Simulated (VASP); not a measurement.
Input of a VASP 6.6.1 run:

INCAR

```
PREC = Accurate ; ENCUT = 500
EDIFF = 1E-6 ; ISMEAR = 0
SIGMA = 0.1 ; LREAL = False
LASPH = True ; NELM = 120
ALGO = Normal ; ISIF = 2
LWAVE = False ; LCHARG = False
GGA = PS ; NBANDS = 10
GGA_COMPAT = False
```

The input KPOINTS:

```
Automatic mesh
0
Gamma
  12 12 12
```

Contents of POSCAR:

```
Cs
1.0
    0.0000000000      3.3690753014      3.3690753014
    3.3690753014      0.0000000000      3.3690753014
    3.3690753014      3.3690753014      0.0000000000
Cs
1
Direct
    0.0000000000      0.0000000000      0.0000000000
```

Potentials or basis: VASP PAW PBE potentials, release 64 (Cs_sv).

Launch:

```bash
$ cat potpaw_PBE.64/Cs_sv/POTCAR > POTCAR
$ mpirun -np 1 vasp_std > vasp.out
```

Q: Predict the band gap on the k mesh.

A: Zero (an odd number of electrons rules out a gap without spin polarisation).

Q: What does it give for the pressure?

A: 1.2 GPa.

Caveat: the PAW data sets were made with another functional, which shifts forces and pressure a little; spin-orbit coupling is left out, which moves the levels of the heavy elements.

Run time: the PBEsol single point behind this needed 19 s (wall time) on one MPI rank of Intel Xeon 8481C. The host was shared with other jobs.
